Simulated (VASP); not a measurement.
# CuSi16 (a cell with a defect) in VASP: a series of runs

Runs on CuSi16 (a cell with a defect). Level: PBE. Tasks: single point.

All numbers are computed with VASP 6.6.1; they aren't measurements. Logs are shortened: lines on timing, memory, paths and dates and some standing lists are left out, and cuts for length are marked.

### 1 The cell of the first run

The cell holds a defect, 17 atoms: a = 7.679 Å, b = 7.679 Å, c = 7.679 Å, α = 60.00°, β = 60.00°, γ = 60.00°.

### 2 Single point, PBE

Contents of INCAR:

```
PREC = Accurate ; ENCUT = 520
EDIFF = 1E-6 ; ISMEAR = 0
SIGMA = 0.02 ; LREAL = F
LASPH = T ; NELM = 120
ALGO = Normal ; ISIF = 2
LWAVE = F ; LCHARG = F
GGA = PE ; NELECT = 74.0
NBANDS = 52 ; GGA_COMPAT = F
```

Contents of KPOINTS:

```
Automatic mesh
0
Gamma
  2 2 2
```

Contents of POSCAR:

```
CuSi16
1.0
    0.0000000000      5.4300000000      5.4300000000
    5.4300000000      0.0000000000      5.4300000000
    5.4300000000      5.4300000000      0.0000000000
Si Cu
16 1
Direct
   -0.0145952994      0.0026079979      0.0065954510
    0.1195571143      0.1298448921      0.1207536298
    0.0351941782     -0.0109827162      0.4890020479
    0.1192619819      0.1312626588      0.6309490615
   -0.0143007054      0.5058325219      0.0058968801
    0.1120889416      0.6295548048      0.1287721975
   -0.0144082724      0.5069203607      0.5016843972
    0.1189409756      0.6206623043      0.6300452061
    0.5078315880      0.0003881751     -0.0082781300
    0.6109354396      0.1332912873      0.1279244247
    0.5074010877      0.0011517293      0.5002274983
    0.6636346729      0.1124877560      0.6119103257
    0.4855781342      0.5051964034      0.0041438661
    0.6111865738      0.6280245062      0.1275294361
    0.5075614986      0.4924156749      0.4997959069
    0.6110037113      0.6287348887      0.6322748029
    0.2922210795      0.2372086550      0.7374437980
```

Potentials or basis: VASP PAW PBE potentials, release 64 (Si, Cu).

On the command line:

```bash
$ cat potpaw_PBE.64/Si/POTCAR potpaw_PBE.64/Cu/POTCAR > POTCAR
$ mpirun -np 1 vasp_std > vasp.out
```

OUTCAR:

```text
PREC = Accurate
   ENCUT = 520
   EDIFF = 1E-6
   ISMEAR = 0
   LREAL = F
   LASPH = T
   NELM = 120
   ISIF = 2
   GGA = PE
   NELECT = 74.0

 ion  position               nearest neighbor table
   1  0.985  0.003  0.007-   6 2.34  10 2.35   2 2.36   4 2.36  17 2.95
   2  0.120  0.130  0.121-   3 2.32   1 2.36   5 2.36  17 2.42   9 2.43
   3  0.035  0.989  0.489-   2 2.32   4 2.32   8 2.32  12 2.33
   4  0.119  0.131  0.631-   3 2.32   1 2.36   7 2.36  11 2.43  17 2.43
   5  0.986  0.506  0.006-   6 2.34  14 2.35   8 2.36   2 2.36  17 2.93
   6  0.112  0.630  0.129-   7 2.34   5 2.34   1 2.34  13 2.34
   7  0.986  0.507  0.502-   6 2.34  16 2.35   8 2.36   4 2.36  17 2.96
   8  0.119  0.621  0.630-   3 2.32   7 2.36   5 2.36  17 2.42  15 2.44
   9  0.508  0.000  0.992-  10 2.34  14 2.34  12 2.39   2 2.43  17 2.56
  10  0.611  0.133  0.128-  13 2.33   9 2.34  11 2.34   1 2.35
  11  0.507  0.001  0.500-  10 2.34  16 2.34  12 2.39   4 2.43  17 2.58
  12  0.664  0.112  0.612-  17 2.33   3 2.33  11 2.39   9 2.39  15 2.39
  13  0.486  0.505  0.004-  14 2.33  16 2.33  10 2.33   6 2.34
  14  0.611  0.628  0.128-  13 2.33  15 2.34   9 2.34   5 2.35
  15  0.508  0.492  0.500-  16 2.34  14 2.34  12 2.39   8 2.44  17 2.56
  16  0.611  0.629  0.632-  13 2.33  15 2.34  11 2.34   7 2.35
  17  0.292  0.237  0.737-  12 2.33   2 2.42   8 2.42   4 2.43   9 2.56  15 2.56  11 2.58   5 2.93
                             1 2.95   7 2.96

  LATTYP: Found a face centered cubic cell.
 ALAT       =    10.8600000000

  Lattice vectors:

 A1 = (   0.0000000000,   5.4300000000,   5.4300000000)
 A2 = (   5.4300000000,   0.0000000000,   5.4300000000)
 A3 = (   5.4300000000,   5.4300000000,   0.0000000000)

Analysis of symmetry for initial positions (statically):
=====================================================================
 Subroutine PRICEL returns:
 Original cell was already a primitive cell.

 Routine SETGRP: Setting up the symmetry group for a
 face centered cubic supercell.

 Subroutine GETGRP returns: Found  1 space group operations
 (whereof  1 operations were pure point group operations)
 out of a pool of 48 trial point group operations.

The static configuration has the point symmetry C_1 .

Analysis of symmetry for dynamics (positions and initial velocities):
=====================================================================
 Subroutine PRICEL returns:
 Original cell was already a primitive cell.

 Routine SETGRP: Setting up the symmetry group for a
 face centered cubic supercell.

 Subroutine GETGRP returns: Found  1 space group operations
 (whereof  1 operations were pure point group operations)
 out of a pool of 48 trial point group operations.

The dynamic configuration has the point symmetry C_1 .

 Subroutine INISYM returns: Found  1 space group operations
 (whereof  1 operations are pure point group operations),
 and found     1 'primitive' translations

----------------------------------------------------------------------------------------

                                     Primitive cell

  volume of cell :     320.2060

  direct lattice vectors                    reciprocal lattice vectors
     0.000000000  5.430000000  5.430000000    -0.092081031  0.092081031  0.092081031
     5.430000000  0.000000000  5.430000000     0.092081031 -0.092081031  0.092081031
     5.430000000  5.430000000  0.000000000     0.092081031  0.092081031 -0.092081031

  length of vectors
     7.679179644  7.679179644  7.679179644     0.159489025  0.159489025  0.159489025

  position of ions in fractional coordinates (direct lattice)
     0.985404701  0.002607998  0.006595451
     0.119557114  0.129844892  0.120753630
     0.035194178  0.989017284  0.489002048
     0.119261982  0.131262659  0.630949061
     0.985699295  0.505832522  0.005896880
     0.112088942  0.629554805  0.128772197
[... 9 lines left out ...]
     0.611003711  0.628734889  0.632274803
     0.292221080  0.237208655  0.737443798

  ion indices of the primitive-cell ions
   primitive index   ion index
                 1           1
[... 48 lines left out ...]
  Thomas-Fermi vector in A             =   2.137265
   LORBIT       =      0    0 simple, 1 ext, 2 COOP (PROOUT), +10 PAW based schemes
   GGA     = PE    functional components
   LHFCALC =     F    Hartree Fock is set to
   AEXX    =    0.0000 exact exchange contribution
   IVDW    =     0    specifies the selected vdW correction
   LEPSILON=     F    determine dielectric tensor
   LRPA    =     F    only Hartree local field effects (RPA)
 non-spin polarized calculation
 Gauss-broadening in eV      SIGMA  =   0.02
  energy-cutoff  :      520.00
  volume of cell :      320.21
 maximum number of plane-waves:      8646
 NGX is ok and might be reduce to    60

 number of electron      74.0000002 magnetization

 Free energy of the ion-electron system (eV)
  ---------------------------------------------------
  ext. energy  EPLUGINS =         0.00000000
  ---------------------------------------------------
  free energy    TOTEN  =       -94.21351920 eV

  energy without entropy =      -94.21351920  energy(sigma->0) =      -94.21351920

 E-fermi :   6.3124     XC(G=0):  -9.6084

 val. band max:        6.1974251665   @ k =   0.0000   0.0000   0.0000
 cond. band min:       6.5647279441   @ k =   0.0000   0.0000   0.0000
 fundamental gap:      0.3673027777
 Fermi energy:         6.3124175928

 k-point     1 :       0.0000    0.0000    0.0000
  band No.  band energies     occupation
      1      -5.8942      2.00000
      2      -3.5495      2.00000
      3      -3.5050      2.00000
      4      -3.4716      2.00000
      5      -3.4684      2.00000
      6      -2.0438      2.00000
[... 41 lines left out ...]
     48       8.4515      0.00000
     49       8.7583      0.00000

 k-point     2 :       0.5000    0.0000    0.0000
  band No.  band energies     occupation
      1      -5.1853      2.00000
      2      -4.9862      2.00000
      3      -3.3330      2.00000
      4      -3.1813      2.00000
      5      -3.1751      2.00000
      6      -3.0362      2.00000
[... 304 lines left out ...]
 k-point     8 :       0.5000    0.0000    0.5000
  band No.  band energies     occupation
      1      -4.9307      2.00000
      2      -4.7230      2.00000
      3      -3.8690      2.00000
      4      -3.7773      2.00000
      5      -3.7456      2.00000
      6      -3.7368      2.00000
[... 41 lines left out ...]
     48      10.5027      0.00000
     49      10.5067      0.00000
 [bands above 49 left out]

------------------------ aborting loop because EDIFF is reached ----------------------------------------

  FORCE on cell =-STRESS in cart. coord.  units (eV):
  Direction    XX          YY          ZZ          XY          YZ          ZX
  --------------------------------------------------------------------------------------
  -------------------------------------------------------------------------------------
  Total       -1.8944557     -1.8242990     -1.8291623     -0.1566439      0.1708510     -0.2361340
  in kB       -9.4790660     -9.1280313     -9.1523650     -0.7837810      0.8548674     -1.1815160
  external PRESSURE =      -9.2531541 kB  Pullay stress =       0.0000000 kB

 VOLUME and BASIS-vectors are now :
 -----------------------------------------------------------------------------
  energy-cutoff  :      520.00
  volume of cell :      320.21
      direct lattice vectors                 reciprocal lattice vectors
     0.000000000  5.430000000  5.430000000    -0.092081031  0.092081031  0.092081031
     5.430000000  0.000000000  5.430000000     0.092081031 -0.092081031  0.092081031
     5.430000000  5.430000000  0.000000000     0.092081031  0.092081031 -0.092081031

 POSITION                                       TOTAL-FORCE (eV/Angst)
 -----------------------------------------------------------------------------------
      0.04997      5.38656      5.36491        -0.010731      0.001389     -0.009082
      1.36075      1.30489      1.35425         0.014025      0.006914      0.000560
      8.02564      2.84639      5.56147         0.002975     -0.004172     -0.019123
      4.13881      4.07365      1.36035        -0.011263      0.008220      0.017617
      2.77869      5.38437      8.09902         0.004583      0.000756     -0.002805
      4.11772      1.30788      4.02713         0.001530     -0.001527      0.004479
[... 9 lines left out ...]
      6.84728      6.75100      6.73178        -0.004823      0.004172      0.010952
      5.29236      5.59108      2.87480        -0.007865     -0.012315     -0.006071
 -----------------------------------------------------------------------------------
    total drift:                               -0.000124     -0.000087     -0.000100

  FREE ENERGIE OF THE ION-ELECTRON SYSTEM (eV)
  ---------------------------------------------------
  free  energy   TOTEN  =       -94.2135192041 eV

  energy  without entropy=      -94.2135192041  energy(sigma->0) =      -94.21351920
```

Wall time 4.6 min (1 thread of Intel Xeon 8481C, shared host); peak memory 0.54 GiB.

Results:

- Free energy: -94.2135 eV
- Largest force: 0.032 eV/Å

Forces in eV/Å, atoms in the order of the input:
```
Si  -0.011  0.001 -0.009
Si   0.014  0.007  0.001
Si   0.003 -0.004 -0.019
Si  -0.011  0.008  0.018
Si   0.005  0.001 -0.003
Si   0.002 -0.002  0.004
Si   0.001 -0.008 -0.012
Si   0.002  0.002  0.032
Si   0.000  0.012 -0.014
Si  -0.002  0.006  0.007
Si   0.000 -0.010 -0.021
Si  -0.001  0.004  0.018
Si   0.004 -0.004 -0.007
Si   0.001  0.003  0.007
Si   0.006 -0.009 -0.007
Si  -0.005  0.004  0.011
Cu  -0.008 -0.012 -0.006
```

Caveat: the k points lie up to 0.50 Å⁻¹ apart; the cell carries a net charge on a neutralising background, which shifts energy and pressure; the cell is charged against a uniform background, so pressure and absolute levels hang on convention.

### 3 Single point, PBE

Contents of INCAR:

```
  PREC = Accurate
  ENCUT = 520
  EDIFF = 1E-6
  ISMEAR = 0
  SIGMA = 0.02
  LREAL = False
  LASPH = True
  NELM = 120
  ALGO = Normal
  ISIF = 2
  LWAVE = False
  LCHARG = False
  GGA = PE
  NELECT = 74.0
  NBANDS = 52
  GGA_COMPAT = False
```

KPOINTS is that of step 2.

Contents of POSCAR:

```
CuSi16
1.0
    0.0000000000      5.4300000000      5.4300000000
    5.4300000000      0.0000000000      5.4300000000
    5.4300000000      5.4300000000      0.0000000000
Si Cu
16 1
Direct
   -0.0042260263     -0.0043309753     -0.0046626976
    0.1202135465      0.1201547159      0.1198569331
   -0.0029453109     -0.0029460846      0.4917413014
    0.1188933174      0.1190401699      0.6223820135
   -0.0031185198      0.4920516836     -0.0031350232
    0.1185844084      0.6227265150      0.1189553432
    0.0043407660      0.4948786980      0.4947092481
    0.1327998291      0.6247726186      0.6245680060
    0.4921148296     -0.0031661544     -0.0031876779
    0.6228367578      0.1185889667      0.1188114094
    0.4947216446      0.0047459157      0.4945368607
    0.6247680075      0.1329020892      0.6244935774
    0.4943283514      0.4943146121      0.0055139194
    0.6245599317      0.6244957882      0.1331021883
    0.5126357242      0.5126947585      0.5127637144
    0.6360061911      0.6364011255      0.6371259991
    0.3883696717      0.3888065974      0.3899098948
```

Potentials or basis: VASP PAW PBE potentials, release 64 (Si, Cu).

On the command line:

```bash
$ cat potpaw_PBE.64/Si/POTCAR potpaw_PBE.64/Cu/POTCAR > POTCAR
$ mpirun -np 1 vasp_std > vasp.out
```

Run time: 5.5 min. Hardware: 1 thread of Intel Xeon (Emerald Rapids), shared host; peak memory 0.54 GiB.

The run converged. Its results:

```yaml
Free_energy: -94.2137 eV
Largest_force: 0.020 eV/Å
```

Forces on the atoms (eV/Å):
```
Si   0.000 -0.001 -0.001
Si  -0.002 -0.001 -0.001
Si   0.002  0.001  0.002
Si   0.002  0.001  0.001
Si   0.003  0.001  0.002
Si   0.001  0.002  0.000
Si   0.007 -0.001 -0.001
Si   0.004 -0.003 -0.005
Si   0.001  0.004  0.003
Si   0.003  0.000  0.000
Si  -0.003  0.008 -0.002
Si  -0.002  0.003 -0.006
Si  -0.006 -0.005  0.010
Si  -0.003 -0.004  0.003
Si   0.009  0.009  0.009
Si  -0.004 -0.003 -0.002
Cu  -0.011 -0.012 -0.012
```

Levels at points of the mesh, in eV from the Fermi level:
```tsv
k point	band 34	band 35	band 36	band 37	band 38	band 39	band 40	band 41
(0.00, 0.00, 0.00)	-0.79	-0.55	-0.09	-0.09	0.28	0.71	0.71	0.73
(0.50, 0.00, 0.00)	-0.80	-0.74	-0.66	-0.58	0.68	1.19	1.38	1.43
(0.00, 0.50, 0.00)	-0.80	-0.74	-0.66	-0.58	0.68	1.19	1.38	1.42
(0.00, 0.00, 0.50)	-0.80	-0.74	-0.66	-0.57	0.68	1.18	1.38	1.42
(0.50, 0.50, 0.50)	-0.82	-0.82	-0.63	-0.62	0.52	1.36	1.43	1.43
(0.50, 0.50, 0.00)	-1.42	-1.34	-1.31	-0.86	0.77	1.16	2.12	2.17
(0.00, 0.50, 0.50)	-1.42	-1.34	-1.31	-0.86	0.77	1.16	2.12	2.17
(0.50, 0.00, 0.50)	-1.42	-1.34	-1.31	-0.86	0.77	1.16	2.12	2.17
```

Caveat: the k points lie up to 0.50 Å⁻¹ apart; the cell carries a net charge on a neutralising background, which shifts energy and pressure; the cell is charged against a uniform background, so pressure and absolute levels hang on convention.

### 4 Single point, PBE

Contents of INCAR:

```
PREC = Accurate ; ENCUT = 520
EDIFF = 1E-6 ; ISMEAR = 0
SIGMA = 0.02 ; LREAL = F
LASPH = T ; NELM = 120
ALGO = Normal ; ISIF = 2
LWAVE = F ; LCHARG = T
GGA = PE ; LELF = T
LVHAR = T ; NBANDS = 52
NELECT = 74.0 ; GGA_COMPAT = F
```

Contents of KPOINTS:

```
Automatic mesh
0
Gamma
  1 1 1
```

Contents of POSCAR:

```
CuSi16
1.0
    0.0000000000      5.4300000000      5.4300000000
    5.4300000000      0.0000000000      5.4300000000
    5.4300000000      5.4300000000      0.0000000000
Si Cu
16 1
Direct
   -0.0042260589     -0.0043310313     -0.0046627072
    0.1202136280      0.1201546961      0.1198569061
   -0.0029453039     -0.0029460405      0.4917412523
    0.1188933702      0.1190401473      0.6223819521
   -0.0031185083      0.4920516575     -0.0031350829
    0.1185844383      0.6227264273      0.1189553407
    0.0043407919      0.4948787293      0.4947093002
    0.1327997238      0.6247726519      0.6245680479
    0.4921147330     -0.0031661142     -0.0031876611
    0.6228368324      0.1185889503      0.1188114180
    0.4947217311      0.0047458564      0.4945368324
    0.6247680479      0.1329021179      0.6244934622
    0.4943283610      0.4943145488      0.0055139963
    0.6245599448      0.6244958564      0.1331021179
    0.5126358195      0.5126947514      0.5127636280
    0.6360062615      0.6364011050      0.6371259669
    0.3883696133      0.3888066298      0.3899099448
```

On the command line:

```bash
$ cat potpaw_PBE.64/Si/POTCAR potpaw_PBE.64/Cu/POTCAR > POTCAR
$ mpirun -np 1 vasp_gam > vasp.out
```

It took 1.8 min on 1 thread of Intel Xeon 8481C, shared host; peak memory 0.47 GiB.

Results (log left out):

- Free energy: -76.1619 eV
- Largest force: 1.400 eV/Å

Forces in eV/Å, atoms in the order of the input:
```
Si  -0.607 -0.606 -0.605
Si   0.322  0.324  0.328
Si  -0.132 -0.134 -0.927
Si   0.405  0.404  0.190
Si  -0.129 -0.928 -0.134
Si   0.409  0.194  0.409
Si  -1.258 -0.128 -0.134
Si   0.295  0.633  0.634
Si  -0.928 -0.129 -0.132
Si   0.195  0.411  0.412
Si  -0.127 -1.260 -0.136
Si   0.631  0.296  0.632
Si  -0.130 -0.132 -1.262
Si   0.628  0.628  0.297
Si  -0.571 -0.569 -0.568
Si   0.809  0.809  0.807
Cu   0.187  0.186  0.187
```

Levels at points of the mesh, in eV from the Fermi level:
| k point | band 33 | band 34 | band 35 | band 36 | band 37 | band 38 | band 39 | band 40 | band 41 | band 42 |
| --- | --- | --- | --- | --- | --- | --- | --- | --- | --- | --- |
| (0.00, 0.00, 0.00) | -0.87 | -0.87 | -0.61 | -0.10 | -0.10 | 0.09 | 0.57 | 0.57 | 0.62 | 0.62 |

Caveat: the k points lie up to 1.00 Å⁻¹ apart, too coarse for converged energies, forces and pressures; the cell carries a net charge on a neutralising background, which shifts energy and pressure; the cell is charged against a uniform background, so pressure and absolute levels hang on convention.

### 5 Single point, PBE

Contents of INCAR:

```
SYSTEM = CuSi16
  PREC = Accurate
  ENCUT = 520
  EDIFF = 1E-6
  ISMEAR = 0
  SIGMA = 0.02
  LREAL = .False.
  LASPH = .True.
  NELM = 120
  ALGO = Normal
  ISIF = 2
  LWAVE = .False.
  LCHARG = .False.
  GGA = PE
  NBANDS = 52
  NELECT = 74.0
  GGA_COMPAT = .False.
```

Contents of KPOINTS:

```
Automatic mesh
0
Gamma
  2 2 2
  0 0 0
```

Contents of POSCAR:

```
CuSi16
1.0
    0.0000000000      5.4300000000      5.4300000000
    5.4300000000      0.0000000000      5.4300000000
    5.4300000000      5.4300000000      0.0000000000
Si Cu
16 1
Direct
   -0.0003474217      0.0003667587     -0.0101174033
    0.1334543278      0.1340480663      0.0964834254
    0.0107583794      0.0073539595      0.4677488029
    0.1204151013      0.1205858195      0.6177471455
   -0.0025407919      0.5065790976     -0.0063794659
    0.1138608656      0.6281984346      0.1294794659
   -0.0164490792      0.5052971455      0.5025348987
    0.1235127072      0.6376500921      0.6220480663
    0.5064168508     -0.0011417127     -0.0085363720
    0.6271551565      0.1148577348      0.1286220074
    0.5061593002     -0.0160410681      0.5016217311
    0.6404849908      0.1230043278      0.6199002762
    0.4863922652      0.4871922652      0.0371392265
    0.6249864641      0.6267032228      0.1339080110
    0.5099290055      0.5081975138      0.5073024862
    0.6152490792      0.6162407919      0.6652151934
    0.3368490792      0.3365290055      0.4958293738
```

On the command line:

```bash
$ cat potpaw_PBE.64/Si/POTCAR potpaw_PBE.64/Cu/POTCAR > POTCAR
$ mpirun -np 1 vasp_std > vasp.out
```

Wall time 5 min (1 thread of Intel Xeon 8481C, shared host); peak memory 0.54 GiB.

Results (log left out):

```
Free energy   : -94.1999 eV
Largest force : 0.106 eV/Å
```

Forces on the atoms (eV/Å):
```
Si   0.010  0.013  0.000
Si   0.009  0.012  0.001
Si   0.010  0.000 -0.013
Si   0.000 -0.001 -0.017
Si  -0.003  0.000  0.007
Si   0.001  0.004 -0.003
Si   0.007 -0.003 -0.020
Si  -0.010 -0.007  0.004
Si   0.004  0.012  0.001
Si   0.004  0.011 -0.002
Si   0.006  0.003 -0.023
Si   0.005 -0.011 -0.004
Si   0.002  0.006  0.000
Si   0.000  0.010  0.008
Si   0.008  0.002 -0.004
Si   0.006  0.008 -0.001
Cu  -0.060 -0.059  0.065
```

Levels at points of the mesh, in eV from the Fermi level:
```
           k point  band 33  band 34  band 35  band 36  band 37  band 38  band 39  band 40  band 41  band 42
(0.00, 0.00, 0.00)    -1.17    -1.11    -0.60    -0.22    -0.06     0.06     0.22     0.55     0.57     0.70
(0.50, 0.00, 0.00)    -2.05    -1.03    -0.95    -0.92    -0.77     0.58     1.06     1.16     1.27     1.41
(0.00, 0.50, 0.00)    -2.05    -1.03    -0.94    -0.92    -0.76     0.58     1.06     1.16     1.28     1.41
(0.00, 0.00, 0.50)    -2.19    -0.94    -0.92    -0.63    -0.50     0.52     0.97     1.36     1.40     1.55
(0.50, 0.50, 0.50)    -2.06    -1.01    -0.97    -0.94    -0.81     0.54     1.08     1.14     1.28     1.38
(0.50, 0.50, 0.00)    -1.87    -1.59    -1.52    -1.45    -1.20     0.66     0.89     1.89     2.03     2.17
(0.00, 0.50, 0.50)    -1.86    -1.56    -1.54    -1.47    -1.16     0.66     0.89     1.88     2.05     2.17
(0.50, 0.00, 0.50)    -1.86    -1.57    -1.54    -1.47    -1.16     0.66     0.89     1.88     2.04     2.17
```

Caveat: the k points lie up to 0.50 Å⁻¹ apart; the cell carries a net charge on a neutralising background, which shifts energy and pressure; the cell is charged against a uniform background, so pressure and absolute levels hang on convention.
